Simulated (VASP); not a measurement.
# YAl2N3 (P6/mmm) in VASP: notebook

YAl2N3 is run at these levels: PBE; tasks: single point, relaxation of cell and atoms.

Program: VASP 6.6.1. These are calculated values, not measurements. Logs are shortened: lines on timing, memory, paths and dates and some standing lists are left out, and cuts for length are marked.

## (1) The cell of the first run

The structure is hexagonal, space group P6/mmm (No. 191). The conventional cell has a = 5.299 Å, b = 5.299 Å, c = 2.701 Å, α = 90.00°, β = 90.00°, γ = 120.00°. Within 3.6 Å of Y (site symmetry 6/mmm) lie 2 Y at 2.70 Å and 12 N at 2.97 Å and 6 Al at 3.06 Å. Within 2.8 Å of Al (site symmetry -6m2) lie 6 N at 2.04 Å and 2 Al at 2.70 Å. Within 2.8 Å of N (site symmetry mmm) lie 4 Al at 2.04 Å and 6 N at 2.65 to 2.70 Å.

The cell was generated, and may not be a known phase.

## (2) Single point, PBE

Input file INCAR:

```
SYSTEM = YAl2N3
  ALGO = Normal
  EDIFF = 1E-6
  ENCUT = 600
  GGA = PE
  GGA_COMPAT = .False.
  ISIF = 2
  ISMEAR = 0
  LASPH = .True.
  LCHARG = .False.
  LREAL = .False.
  LWAVE = .False.
  NBANDS = 25
  NELM = 120
  PREC = Accurate
  SIGMA = 0.15
```

Input file KPOINTS:

```
k-points
0
Gamma
  3 3 4
  0 0 0
```

Input file POSCAR:

```
YAl2N3
1.0
    5.2985617996     -0.0000000028      0.0000000000
   -2.6492808974      4.5886891234      0.0000000000
    0.0000000000      0.0000000000      2.7005949321
Y Al N
1 2 3
Direct
    0.0000000000      0.0000000000      0.0000000000
    0.3333333333      0.6666666667      0.0000000000
    0.6666666667      0.3333333333      0.0000000000
    0.5000000000      0.0000000000      0.5000000000
    0.5000000000      0.5000000000      0.5000000000
    0.0000000000      0.5000000000      0.5000000000
```

Potentials or basis: VASP PAW PBE potentials, release 64 (Y_sv, Al, N).

On the command line:

```
$ cat potpaw_PBE.64/Y_sv/POTCAR potpaw_PBE.64/Al/POTCAR potpaw_PBE.64/N/POTCAR > POTCAR
$ mpirun -np 1 vasp_std > vasp.out
```

OUTCAR:

```text
SYSTEM = YAl2N3
   EDIFF = 1E-6
   ENCUT = 600
   GGA = PE
   ISIF = 2
   ISMEAR = 0
   LASPH = .True.
   LREAL = .False.
   NELM = 120
   PREC = Accurate

 ion  position               nearest neighbor table
   1  0.000  0.000  0.000-   4 2.97   4 2.97   4 2.97   4 2.97   5 2.97   5 2.97   5 2.97   5 2.97
                             6 2.97   6 2.97   6 2.97   6 2.97   2 3.06   3 3.06   3 3.06   2 3.06
   2  0.333  0.667  0.000-   6 2.04   6 2.04   4 2.04   4 2.04   5 2.04   5 2.04   3 3.06   1 3.06
                             3 3.06   1 3.06   1 3.06   3 3.06
   3  0.667  0.333  0.000-   6 2.04   6 2.04   4 2.04   4 2.04   5 2.04   5 2.04   2 3.06   1 3.06
                             2 3.06   1 3.06   1 3.06   2 3.06
   4  0.500  0.000  0.500-   2 2.04   3 2.04   2 2.04   3 2.04   1 2.97   1 2.97   1 2.97   1 2.97

   5  0.500  0.500  0.500-   2 2.04   3 2.04   2 2.04   3 2.04   1 2.97   1 2.97   1 2.97   1 2.97

   6  0.000  0.500  0.500-   2 2.04   3 2.04   2 2.04   3 2.04   1 2.97   1 2.97   1 2.97   1 2.97

  LATTYP: Found a hexagonal cell.
 ALAT       =     5.2985617996
 C/A-ratio  =     0.5096845209

  Lattice vectors:

 A1 = (   5.2985617996,  -0.0000000028,   0.0000000000)
 A2 = (  -2.6492808974,   4.5886891234,   0.0000000000)
 A3 = (   0.0000000000,   0.0000000000,   2.7005949321)

Analysis of symmetry for initial positions (statically):
=====================================================================
 Subroutine PRICEL returns:
 Original cell was already a primitive cell.

 Routine SETGRP: Setting up the symmetry group for a
 hexagonal supercell.

 Subroutine GETGRP returns: Found 24 space group operations
 (whereof 24 operations were pure point group operations)
 out of a pool of 24 trial point group operations.

The static configuration has the point symmetry D_6h.

Analysis of symmetry for dynamics (positions and initial velocities):
=====================================================================
 Subroutine PRICEL returns:
 Original cell was already a primitive cell.

 Routine SETGRP: Setting up the symmetry group for a
 hexagonal supercell.

 Subroutine GETGRP returns: Found 24 space group operations
 (whereof 24 operations were pure point group operations)
 out of a pool of 24 trial point group operations.

The dynamic configuration has the point symmetry D_6h.

 Subroutine INISYM returns: Found 24 space group operations
 (whereof 24 operations are pure point group operations),
 and found     1 'primitive' translations

----------------------------------------------------------------------------------------

                                     Primitive cell

  volume of cell :      65.6608

  direct lattice vectors                    reciprocal lattice vectors
     5.298561800 -0.000000003  0.000000000     0.188730459  0.108963581  0.000000000
    -2.649280897  4.588689123  0.000000000     0.000000000  0.217927163  0.000000000
     0.000000000  0.000000000  2.700594932     0.000000000  0.000000000  0.370288779

  length of vectors
     5.298561800  5.298561800  2.700594932     0.217927163  0.217927163  0.370288779

  position of ions in fractional coordinates (direct lattice)
     0.000000000  0.000000000  0.000000000
     0.333333333  0.666666667  0.000000000
     0.666666667  0.333333333  0.000000000
     0.500000000  0.000000000  0.500000000
     0.500000000  0.500000000  0.500000000
     0.000000000  0.500000000  0.500000000

  ion indices of the primitive-cell ions
   primitive index   ion index
                 1           1
                 2           2
                 3           3
                 4           4
                 5           5
                 6           6

----------------------------------------------------------------------------------------

 KPOINTS: k-points

Automatic generation of k-mesh.
 Grid dimensions read from file:
 generate k-points for:    3    3    4

 Generating k-lattice:

  Cartesian coordinates                     Fractional coordinates (reciprocal lattice)
     0.062910153  0.036321194  0.000000000     0.333333333  0.000000000  0.000000000
     0.000000000  0.072642388  0.000000000     0.000000000  0.333333333  0.000000000
     0.000000000  0.000000000  0.092572195     0.000000000  0.000000000  0.250000000

  Length of vectors
     0.072642388  0.072642388  0.092572195

  Shift w.r.t. Gamma in fractional coordinates (k-lattice)
     0.000000000  0.000000000  0.000000000

 Subroutine IBZKPT returns following result:
 ===========================================

 Found      9 irreducible k-points:

 Following reciprocal coordinates:
            Coordinates               Weight
  0.000000  0.000000  0.000000      1.000000
  0.333333 -0.000000  0.000000      6.000000
  0.333333  0.333333  0.000000      2.000000
  0.000000  0.000000  0.250000      2.000000
  0.333333 -0.000000  0.250000     12.000000
  0.333333  0.333333  0.250000      4.000000
  0.000000  0.000000  0.500000      1.000000
  0.333333 -0.000000  0.500000      6.000000
  0.333333  0.333333  0.500000      2.000000
   k-points           NKPTS =      9   k-points in BZ     NKDIM =      9   number of bands    NBANDS=     25
   number of dos      NEDOS =    301   number of ions     NIONS =      6
   total plane-waves  NPLWV =  42336
   dimension x,y,z NGX =    42 NGY =   42 NGZ =   24
   dimension x,y,z NGXF=    84 NGYF=   84 NGZF=   48
   ions per type =               1   2   3
   NGX,Y,Z   is equivalent  to a cutoff of  13.18, 13.18, 14.77 a.u.
   NGXF,Y,Z  is equivalent  to a cutoff of  26.36, 26.36, 29.55 a.u.
 SYSTEM =  YAl2N3
   PREC   = accura    normal or accurate (medium, high low for compatibility)
   ISTART =      0    job   : 0-new  1-cont  2-samecut
   ICHARG =      2    charge: 1-file 2-atom 10-const
   ISPIN  =      1    spin polarized calculation?
   LNONCOLLINEAR =      F non collinear calculations
   LSORBIT =      F    spin-orbit coupling
   LASPH  =      T    aspherical Exc in radial PAW
   ENCUT  =  600.0 eV  44.10 Ry    6.64 a.u.  10.58 10.58  5.39*2*pi/ulx,y,z
   NELM   =    120;   NELMIN=  2; NELMDL= -5     # of ELM steps
   EDIFF  = 0.1E-05   stopping-criterion for ELM
   LREAL  =      F    real-space projection
   EDIFFG = 0.1E-04   stopping-criterion for IOM
   NSW    =      0    number of steps for IOM
   IBRION =     -1    ionic relax: 0-MD 1-quasi-New 2-CG
   NFREE  =      0    steps in history (QN), initial steepest desc. (CG)
   ISIF   =      2    stress and relaxation
   ISYM   =      2    0-nonsym 1-usesym 2-fastsym
   POTIM  = 0.5000    time-step for ionic-motion
   TEBEG  =    0.0;   TEEND  =   0.0 temperature during run
   PSTRESS=    0.0 pullay stress
   NELECT =      32.0000    total number of electrons
   NUPDOWN=      -1.0000    fix difference up-down
   EMIN   =  10.00;   EMAX   =-10.00  energy-range for DOS
   EFERMI =   0.00;   METHOD = LEGACY
   ISMEAR =     0;   SIGMA  =   0.15  broadening in eV -4-tet -1-fermi 0-gaus
   EFERMI_NEDOS =   21; number of points for ismear=-14 and -15
   IALGO  =     38    algorithm
   IMIX   =      4    mixing-type and parameters
     AMIX     =   0.40;   BMIX     =  1.00
     AMIX_MAG =   1.60;   BMIX_MAG =  1.00
  volume/ion in A,a.u.               =      10.94        73.85
  Fermi-wavevector in a.u.,A,eV,Ry     =   1.288317  2.434566 22.582421  1.659761
  Thomas-Fermi vector in A             =   2.420278
   LORBIT       =      0    0 simple, 1 ext, 2 COOP (PROOUT), +10 PAW based schemes
   GGA     = PE    functional components
   LHFCALC =     F    Hartree Fock is set to
   AEXX    =    0.0000 exact exchange contribution
   IVDW    =     0    specifies the selected vdW correction
   LEPSILON=     F    determine dielectric tensor
   LRPA    =     F    only Hartree local field effects (RPA)
 non-spin polarized calculation
 Gauss-broadening in eV      SIGMA  =   0.15
  energy-cutoff  :      600.00
  volume of cell :       65.66
 maximum number of plane-waves:      2214
 NGX is ok and might be reduce to    42
   NGX = 21   NGY = 21   NGZ = 11

 number of electron      31.9999999 magnetization

 Free energy of the ion-electron system (eV)
  ---------------------------------------------------
  ext. energy  EPLUGINS =         0.00000000
  ---------------------------------------------------
  free energy    TOTEN  =       -40.94320407 eV

  energy without entropy =      -40.93359276  energy(sigma->0) =      -40.93839841

 E-fermi :   7.8782     XC(G=0): -11.6008

 val. band max:        7.7090054906   @ k =   0.0000   0.0000   0.0000
 cond. band min:       7.9621101550   @ k =   0.0000   0.0000   0.2500
 fundamental gap:      0.2531046644
 Fermi energy:         7.8782016129

 k-point     1 :       0.0000    0.0000    0.0000
  band No.  band energies     occupation
      1     -35.8007      2.00000
      2     -15.7966      2.00000
      3     -15.7966      2.00000
      4     -14.2823      2.00000
      5      -8.8623      2.00000
      6      -6.1317      2.00000
[... 17 lines left out ...]
     24      17.6375      0.00000
     25      17.7565      0.00000

 k-point     2 :       0.3333   -0.0000    0.0000
  band No.  band energies     occupation
      1     -35.8004      2.00000
      2     -15.8301      2.00000
      3     -15.8048      2.00000
      4     -14.2820      2.00000
      5      -8.3282      2.00000
      6      -6.9510      2.00000
[... 17 lines left out ...]
     24      15.9972      0.00000
     25      16.0976      0.00000

 k-point     3 :       0.3333    0.3333    0.0000
  band No.  band energies     occupation
      1     -35.8003      2.00000
      2     -15.8277      2.00000
      3     -15.8277      2.00000
      4     -14.2818      2.00000
      5      -7.6288      2.00000
      6      -7.6288      2.00000
[... 132 lines left out ...]
 k-point     8 :       0.3333   -0.0000    0.5000
  band No.  band energies     occupation
      1     -35.3361      2.00000
      2     -17.1269      2.00000
      3     -15.3829      2.00000
      4     -15.3756      2.00000
      5      -6.4940      2.00000
      6      -5.2488      2.00000
[... 17 lines left out ...]
     24      15.2141      0.00000
     25      16.7159      0.00000

 k-point     9 :       0.3333    0.3333    0.5000
  band No.  band energies     occupation
      1     -35.3360      2.00000
      2     -17.1249      2.00000
      3     -15.3823      2.00000
      4     -15.3823      2.00000
      5      -5.9795      2.00000
      6      -5.9795      2.00000
[... 17 lines left out ...]
     24      16.1002      0.00000
     25      16.7034      0.00000

------------------------ aborting loop because EDIFF is reached ----------------------------------------

  FORCE on cell =-STRESS in cart. coord.  units (eV):
  Direction    XX          YY          ZZ          XY          YZ          ZX
  --------------------------------------------------------------------------------------
  -------------------------------------------------------------------------------------
  Total       -0.2636437     -0.2636437     -0.2344828      0.0000000     -0.0000000      0.0000000
  in kB       -6.4331244     -6.4331244     -5.7215725      0.0000000     -0.0000000      0.0000000
  external PRESSURE =      -6.1959404 kB  Pullay stress =       0.0000000 kB

 VOLUME and BASIS-vectors are now :
 -----------------------------------------------------------------------------
  energy-cutoff  :      600.00
  volume of cell :       65.66
      direct lattice vectors                 reciprocal lattice vectors
     5.298561800 -0.000000003  0.000000000     0.188730459  0.108963581  0.000000000
    -2.649280897  4.588689123  0.000000000     0.000000000  0.217927163  0.000000000
     0.000000000  0.000000000  2.700594932     0.000000000  0.000000000  0.370288779

 POSITION                                       TOTAL-FORCE (eV/Angst)
 -----------------------------------------------------------------------------------
      0.00000      0.00000      0.00000        -0.000000     -0.000000      0.000000
      0.00000      3.05913      0.00000         0.000000      0.000000      0.000000
      2.64928      1.52956      0.00000        -0.000000     -0.000000      0.000000
      2.64928     -0.00000      1.35030        -0.000000     -0.000000      0.000000
      1.32464      2.29434      1.35030        -0.000000     -0.000000      0.000000
     -1.32464      2.29434      1.35030        -0.000000     -0.000000      0.000000
 -----------------------------------------------------------------------------------
    total drift:                                0.000000     -0.000000     -0.000000

  FREE ENERGIE OF THE ION-ELECTRON SYSTEM (eV)
  ---------------------------------------------------
  free  energy   TOTEN  =       -40.9432040671 eV

  energy  without entropy=      -40.9335927597  energy(sigma->0) =      -40.93839841
```

It took 26 s on 1 thread of Intel Xeon 8481C, shared host; peak memory 0.21 GiB.

Results:

* Free energy: -40.9432 eV
* Pressure: -0.6 GPa
* Band gap on the k mesh: zero (bands 16 and 17 overlap by 0.77 eV)

Levels at points of the mesh, in eV from the Fermi level:
```csv
k point,band 12,band 13,band 14,band 15,band 16,band 17,band 18,band 19,band 20,band 21
"(0.00, 0.00, 0.00)",-1.33,-0.47,-0.47,-0.33,-0.17,-0.17,1.31,1.31,1.58,5.60
"(0.00, 0.00, 0.50)",-4.71,-4.71,-0.22,-0.22,0.56,1.89,2.78,2.78,3.46,3.46
```

Caveat: the k points lie up to 0.58 Å⁻¹ apart, too coarse for converged energies and pressures of a metal.

## (3) Relaxation of cell and atoms, PBE

This run uses another cell than the first one, of 13.35 Å³/atom.

Input file INCAR:

```
PREC = Accurate
ENCUT = 600
EDIFF = 1E-7
ISMEAR = 0
SIGMA = 0.15
LREAL = F
LASPH = T
NELM = 120
ALGO = Normal
ISIF = 3
LWAVE = F
LCHARG = F
GGA = PE
IBRION = 2
NSW = 36
EDIFFG = -0.08
GGA_COMPAT = F
NELMIN = 4
```

Input file KPOINTS:

```
Automatic mesh
0
Gamma
  3 3 4
```

Input file POSCAR:

```
YAl2N3
1.0
    5.4595486300      0.0000000000      0.0000000000
   -2.7297743100      4.7281078100      0.0000000000
    0.0000000000      0.0000000000      3.1041759300
Y Al N
1 2 3
Direct
    0.0000000000      0.0000000000      0.0000000000
    0.3333333300      0.6666666700      0.0000000000
    0.6666666700      0.3333333300      0.0000000000
    0.5000000000      0.0000000000      0.5000000000
    0.5000000000      0.5000000000      0.5000000000
    0.0000000000      0.5000000000      0.5000000000
```

Potentials or basis: VASP PAW PBE potentials, release 64 (Y_sv, Al, N).

On the command line:

```
$ cat potpaw_PBE.64/Y_sv/POTCAR potpaw_PBE.64/Al/POTCAR potpaw_PBE.64/N/POTCAR > POTCAR
$ mpirun -np 1 vasp_std > vasp.out
```

Wall time 4.7 min (1 thread of Intel Xeon 8481C, shared host); peak memory 0.28 GiB.

It converged, with:

```
Free energy                           : -40.9619 eV
Relaxed volume                        : 10.92 Å³/atom
Relaxed cell                          : a = 5.290 Å, b = 5.290 Å, c = 2.702 Å, α = 90.00°, β = 90.00°, γ = 120.00°
Space group after relaxing (to 0.1 Å) : P6/mmm (No. 191)
Energy gained by relaxing             : 383.5 meV/atom
Ionic steps                           : 7
Pressure after relaxing               : -0.3 GPa
Band gap on the k mesh                : zero (bands 16 and 17 overlap by 0.79 eV)
```

Stress tensor (GPa, compression positive):
```
 0.05  0.00  0.00
 0.00  0.05  0.00
 0.00  0.00 -0.95
```

The path:
```tsv
step	energy change (eV)	largest force (eV/Å)	pressure (GPa)	volume (Å³)
1	0.0000	0.0000	-21.95	80.13
2	-1.2457	0.0000	24.17	59.81
3	-2.2513	0.0000	-2.99	66.93
4	-2.2538	0.0000	-4.23	67.38
5	-2.2940	0.0000	2.29	64.53
6	-2.3005	0.0000	0.43	65.28
7	-2.3007	0.0000	-0.28	65.50
```

Final structure:
```cif
data_structure
_symmetry_space_group_name_H-M 'P 1'
_symmetry_Int_Tables_number 1
_cell_length_a 5.2903
_cell_length_b 5.2903
_cell_length_c 2.7025
_cell_angle_alpha 90.000
_cell_angle_beta 90.000
_cell_angle_gamma 120.000
_cell_volume 65.50
loop_
_atom_site_label
_atom_site_type_symbol
_atom_site_fract_x
_atom_site_fract_y
_atom_site_fract_z
_atom_site_occupancy
Y1 Y 0.00000 0.00000 0.00000 1
Al1 Al 0.33333 0.66667 0.00000 1
Al2 Al 0.66667 0.33333 0.00000 1
N1 N 0.50000 0.00000 0.50000 1
N2 N 0.50000 0.50000 0.50000 1
N3 N 0.00000 0.50000 0.50000 1
```

Levels at points of the mesh, in eV from the Fermi level:
```tsv
k point	band 12	band 13	band 14	band 15	band 16	band 17	band 18	band 19	band 20
(0.00, 0.00, 0.00)	-1.36	-0.44	-0.44	-0.32	-0.19	-0.19	1.32	1.32	1.59
(0.00, 0.00, 0.50)	-4.73	-4.73	-0.21	-0.21	0.57	1.89	2.81	2.81	3.47
```

Caveat: the k points lie up to 0.58 Å⁻¹ apart in the final cell, too coarse for converged energies and pressures of a metal; the volume moved by over 15 % at a fixed basis, so the end points are rough.

The gap in the log of VASP goes by the Fermi energy; the results here count the filled bands.